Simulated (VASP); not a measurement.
# TiAl3 (I4/mmm) in VASP: a series of runs

The runs below take TiAl3 through single point, with PBE.

Everything below comes from runs of VASP 6.6.1. Logs are shortened: lines on timing, memory, paths and dates and some standing lists are left out, and cuts for length are marked.

### Step 1. The cell of the first run

Symmetry: I4/mmm, No. 139, tetragonal system. The conventional cell has a = 3.845 Å, b = 3.845 Å, c = 8.621 Å, α = 90.00°, β = 90.00°, γ = 90.00°. Within 3.6 Å of Ti (site symmetry 4/mmm) lie 12 Al at 2.72 to 2.89 Å. Within 3.6 Å of Al (site symmetry 4/mmm) lie 4 Ti at 2.72 Å and 8 Al at 2.89 Å. Within 3.6 Å of Al (site symmetry -4m2) lie 8 Al at 2.72 to 2.89 Å and 4 Ti at 2.89 Å.

### Step 2. Single point, PBE

INCAR

```
SYSTEM = TiAl3
ALGO = Fast ; EDIFF = 1E-6
ENCUT = 520 ; GGA = PE
ISIF = 2 ; ISMEAR = 0
LASPH = .True. ; LCHARG = .False.
LREAL = .False. ; LWAVE = .False.
NBANDS = 18 ; NELM = 80
PREC = Accurate ; SIGMA = 0.1
```

KPOINTS

```
k-points
0
Gamma
  14 14 14
  0 0 0
```

POSCAR

```
TiAl3
1.0
   -1.9225796986      1.9225796986      4.3102982260
    1.9225796986     -1.9225796986      4.3102982260
    1.9225796986      1.9225796986     -4.3102982260
Ti Al
1 3
Direct
    0.0000000000      0.0000000000      0.0000000000
    0.5000000000      0.5000000000      0.0000000000
    0.7500000000      0.2500000000      0.5000000000
    0.2500000000      0.7500000000      0.5000000000
```

Potentials or basis: VASP PAW PBE potentials, release 64 (Ti_sv, Al).

Started as:

```
> cat potpaw_PBE.64/Ti_sv/POTCAR potpaw_PBE.64/Al/POTCAR > POTCAR
> mpirun -np 1 vasp_std > vasp.out
```

OUTCAR:

```text
SYSTEM = TiAl3
   EDIFF = 1E-6
   ENCUT = 520
   GGA = PE
   ISIF = 2
   ISMEAR = 0
   LASPH = .True.
   LREAL = .False.
   NELM = 80
   PREC = Accurate

 ion  position               nearest neighbor table
   1  0.000  0.000  0.000-   2 2.72   2 2.72   2 2.72   2 2.72   4 2.89   3 2.89   4 2.89   3 2.89
                             3 2.89   3 2.89   4 2.89   4 2.89
   2  0.500  0.500  0.000-   1 2.72   1 2.72   1 2.72   1 2.72   4 2.89   3 2.89   4 2.89   3 2.89
                             4 2.89   4 2.89   3 2.89   3 2.89
   3  0.750  0.250  0.500-   4 2.72   4 2.72   4 2.72   4 2.72   2 2.89   1 2.89   2 2.89   1 2.89
                             2 2.89   2 2.89   1 2.89   1 2.89
   4  0.250  0.750  0.500-   3 2.72   3 2.72   3 2.72   3 2.72   2 2.89   1 2.89   2 2.89   1 2.89
                             1 2.89   1 2.89   2 2.89   2 2.89

  LATTYP: Found a body centered tetragonal cell.
 ALAT       =     3.8451593972
 C/A-ratio  =     2.2419347448

  Lattice vectors:

 A1 = (  -1.9225796986,   1.9225796986,   4.3102982260)
 A2 = (   1.9225796986,  -1.9225796986,   4.3102982260)
 A3 = (   1.9225796986,   1.9225796986,  -4.3102982260)

Analysis of symmetry for initial positions (statically):
=====================================================================
 Subroutine PRICEL returns:
 Original cell was already a primitive cell.

 Routine SETGRP: Setting up the symmetry group for a
 body centered tetragonal supercell.

 Subroutine GETGRP returns: Found 16 space group operations
 (whereof 16 operations were pure point group operations)
 out of a pool of 16 trial point group operations.

The static configuration has the point symmetry D_4h.

Analysis of symmetry for dynamics (positions and initial velocities):
=====================================================================
 Subroutine PRICEL returns:
 Original cell was already a primitive cell.

 Routine SETGRP: Setting up the symmetry group for a
 body centered tetragonal supercell.

 Subroutine GETGRP returns: Found 16 space group operations
 (whereof 16 operations were pure point group operations)
 out of a pool of 16 trial point group operations.

The dynamic configuration has the point symmetry D_4h.

 Subroutine INISYM returns: Found 16 space group operations
 (whereof 16 operations are pure point group operations),
 and found     1 'primitive' translations

----------------------------------------------------------------------------------------

                                     Primitive cell

[... 97 lines left out ...]
   NSW    =      0    number of steps for IOM
   IBRION =     -1    ionic relax: 0-MD 1-quasi-New 2-CG
   NFREE  =      0    steps in history (QN), initial steepest desc. (CG)
   ISIF   =      2    stress and relaxation
   ISYM   =      2    0-nonsym 1-usesym 2-fastsym
   POTIM  = 0.5000    time-step for ionic-motion
   TEBEG  =    0.0;   TEEND  =   0.0 temperature during run
   PSTRESS=    0.0 pullay stress
   NELECT =      21.0000    total number of electrons
   NUPDOWN=      -1.0000    fix difference up-down
   EMIN   =  10.00;   EMAX   =-10.00  energy-range for DOS
   EFERMI =   0.00;   METHOD = LEGACY
   ISMEAR =     0;   SIGMA  =   0.10  broadening in eV -4-tet -1-fermi 0-gaus
   EFERMI_NEDOS =   21; number of points for ismear=-14 and -15
   IALGO  =     68    algorithm
   IMIX   =      4    mixing-type and parameters
     AMIX     =   0.40;   BMIX     =  1.00
     AMIX_MAG =   1.60;   BMIX_MAG =  1.00
  volume/ion in A,a.u.               =      15.93       107.52
  Fermi-wavevector in a.u.,A,eV,Ry     =   1.130757  2.136821 17.396562  1.278611
  Thomas-Fermi vector in A             =   2.267454
   LORBIT       =      0    0 simple, 1 ext, 2 COOP (PROOUT), +10 PAW based schemes
   GGA     = PE    functional components
   LHFCALC =     F    Hartree Fock is set to
   AEXX    =    0.0000 exact exchange contribution
   IVDW    =     0    specifies the selected vdW correction
   LEPSILON=     F    determine dielectric tensor
   LRPA    =     F    only Hartree local field effects (RPA)
 non-spin polarized calculation
 RMM-DIIS sequential band-by-band and
 Gauss-broadening in eV      SIGMA  =   0.10
  energy-cutoff  :      520.00
  volume of cell :       63.73
 maximum number of plane-waves:      1742
 NGX is ok and might be reduce to    40

 number of electron      21.0000000 magnetization

 Free energy of the ion-electron system (eV)
  ---------------------------------------------------
  ext. energy  EPLUGINS =         0.00000000
  ---------------------------------------------------
  free energy    TOTEN  =       -20.66523539 eV

  energy without entropy =      -20.65620985  energy(sigma->0) =      -20.66072262

 E-fermi :   8.1791     XC(G=0): -10.7190

 val. band max:        8.1751348551   @ k =  -0.2857  -0.4286   0.2143
 cond. band min:       8.1813506070   @ k =  -0.2857   0.5000   0.2857
 fundamental gap:      0.0062157519
 Fermi energy:         8.1791058284

 k-point     1 :       0.0000    0.0000    0.0000
  band No.  band energies     occupation
      1     -48.3262      2.00000
      2     -24.6383      2.00000
      3     -24.6383      2.00000
      4     -24.5607      2.00000
      5      -1.8559      2.00000
      6       5.3186      2.00000
[... 481 lines left out ...]
      5      -0.4735      2.00000
      6       3.3096      2.00000
[... 10 lines left out ...]
     17      12.8811      0.00000
     18      13.9266      0.00000

 [... further k-points ...]

------------------------ aborting loop because EDIFF is reached ----------------------------------------

  FORCE on cell =-STRESS in cart. coord.  units (eV):
  Direction    XX          YY          ZZ          XY          YZ          ZX
  --------------------------------------------------------------------------------------
  -------------------------------------------------------------------------------------
  Total       -0.0096687     -0.0096687     -0.0101437      0.0000000      0.0000000      0.0000000
  in kB       -0.2430758     -0.2430758     -0.2550180      0.0000000      0.0000000      0.0000000
  external PRESSURE =      -0.2470565 kB  Pullay stress =       0.0000000 kB

 VOLUME and BASIS-vectors are now :
 -----------------------------------------------------------------------------
  energy-cutoff  :      520.00
  volume of cell :       63.73
      direct lattice vectors                 reciprocal lattice vectors
    -1.922579699  1.922579699  4.310298226     0.000000000  0.260067242  0.116001254
     1.922579699 -1.922579699  4.310298226     0.260067242  0.000000000  0.116001254
     1.922579699  1.922579699 -4.310298226     0.260067242  0.260067242  0.000000000

 POSITION                                       TOTAL-FORCE (eV/Angst)
 -----------------------------------------------------------------------------------
      0.00000      0.00000      0.00000         0.000000     -0.000000     -0.000000
      0.00000      0.00000      4.31030         0.000000     -0.000000     -0.000000
     -0.00000      1.92258      2.15515        -0.000000      0.000000      0.000000
      1.92258     -0.00000      2.15515         0.000000      0.000000      0.000000
 -----------------------------------------------------------------------------------
    total drift:                               -0.000000     -0.000000      0.000000

  FREE ENERGIE OF THE ION-ELECTRON SYSTEM (eV)
  ---------------------------------------------------
  free  energy   TOTEN  =       -20.6652353910 eV

  energy  without entropy=      -20.6562098485  energy(sigma->0) =      -20.66072262
```

stdout:

```text
POSCAR found type information on POSCAR TiAl
 POSCAR found :  2 types and       4 ions
 scaLAPACK will be used
 LDA part: xc-table for (Slater+PW92), standard interpolation
 POSCAR, INCAR and KPOINTS ok, starting setup
 FFT: planning ... GRIDC
 FFT: planning ... GRID_SOFT
 FFT: planning ... GRID
 WAVECAR not read
 entering main loop
WARNING in EDDRMM: call to ZHEGV failed, returncode =   8  4     15
WARNING in EDDRMM: call to ZHEGV failed, returncode =   8  4     17
WARNING in EDDRMM: call to ZHEGV failed, returncode =   6  3      5
WARNING in EDDRMM: call to ZHEGV failed, returncode =   6  3     13
WARNING in EDDRMM: call to ZHEGV failed, returncode =   6  3     17
WARNING in EDDRMM: call to ZHEGV failed, returncode =   6  3     14
WARNING in EDDRMM: call to ZHEGV failed, returncode =   6  3     12
WARNING in EDDRMM: call to ZHEGV failed, returncode =   6  3     15
WARNING in EDDRMM: call to ZHEGV failed, returncode =   6  3      7
WARNING in EDDRMM: call to ZHEGV failed, returncode =   8  4      5
WARNING in EDDRMM: call to ZHEGV failed, returncode =   6  3      5
WARNING in EDDRMM: call to ZHEGV failed, returncode =   8  4      7
WARNING in EDDRMM: call to ZHEGV failed, returncode =   8  4     17
```

It took 13 min on 1 thread of AMD EPYC 7R13 (Zen 3), shared host; peak memory 0.4 GiB.

What came out:

```
Free energy            : -20.6652 eV
Pressure               : 0.0 GPa
Band gap on the k mesh : zero (an odd number of electrons rules out a gap without spin polarisation)
```

Levels at points of the mesh, in eV from the Fermi level:
```csv
k point,band 8,band 9,band 10,band 11,band 12,band 13,band 14,band 15
"(0.00, 0.00, 0.00)",-1.38,-1.22,-1.22,0.82,1.71,1.71,2.23,2.35
"(0.50, 0.00, 0.00)",-2.97,-1.05,-0.26,0.50,1.77,2.06,2.67,3.13
"(0.50, 0.50, 0.00)",-3.73,-2.70,-2.20,-0.98,1.73,1.91,2.66,2.78
"(0.50, 0.50, 0.50)",-0.93,-0.93,-0.23,0.70,0.70,0.93,3.04,4.61
```

### Step 3. Single point, PBE

INCAR

```
ALGO     = Fast           # electronic algorithm
EDIFF    = 1E-7           # SCF threshold, eV
ENCUT    = 520            # plane-wave cutoff, eV
GGA      = PE             # functional
ISIF     = 2              # what is computed and relaxed
ISMEAR   = -1             # smearing method
LASPH    = T              # aspherical terms in the spheres
LCHARG   = F              # write CHGCAR
LREAL    = F              # projectors in reciprocal space
LWAVE    = F              # write WAVECAR
NBANDS   = 18             # bands
NELM     = 80             # most SCF steps
PREC     = Accurate       # precision mode
SIGMA    = 0.15           # smearing width, eV
```

KPOINTS

```
k-points
0
Gamma
  16 16 16
```

POSCAR

```
TiAl3
1.0
   -1.9259696063      1.9259696063      4.3007649855
    1.9259696063     -1.9259696063      4.3007649855
    1.9259696063      1.9259696063     -4.3007649855
Ti Al
1 3
Direct
    0.0000000000      0.0000000000      0.0000000000
    0.5000000000      0.5000000000      0.0000000000
    0.7500000000      0.2500000000      0.5000000000
    0.2500000000      0.7500000000      0.5000000000
```

Potentials or basis: VASP PAW PBE potentials, release 64 (Ti_sv, Al).

Started as:

```
> cat potpaw_PBE.64/Ti_sv/POTCAR potpaw_PBE.64/Al/POTCAR > POTCAR
> mpirun -np 1 vasp_std > vasp.out
```

It took 31 min on 1 thread of AMD EPYC 7R13 (Zen 3), shared host; peak memory 0.51 GiB.

It converged, with:

```yaml
Free_energy: -20.7276 eV
Pressure: 0.0 GPa
Band_gap_on_the_k_mesh: zero (an odd number of electrons rules out a gap without spin polarisation)
```

Levels at points of the mesh, in eV from the Fermi level:
```tsv
k point	band 7	band 8	band 9	band 10	band 11	band 12	band 13	band 14	band 15	band 16
(0.00, 0.00, 0.00)	-2.63	-1.41	-1.26	-1.26	0.79	1.65	1.65	2.19	2.28	3.70
(0.50, 0.00, 0.00)	-3.61	-2.99	-1.09	-0.27	0.46	1.74	2.00	2.64	3.07	4.38
(0.50, 0.50, 0.00)	-4.40	-3.77	-2.75	-2.23	-1.00	1.70	1.88	2.64	2.75	3.10
(0.50, 0.50, 0.50)	-2.02	-0.99	-0.99	-0.26	0.67	0.67	0.90	3.01	4.56	5.98
```
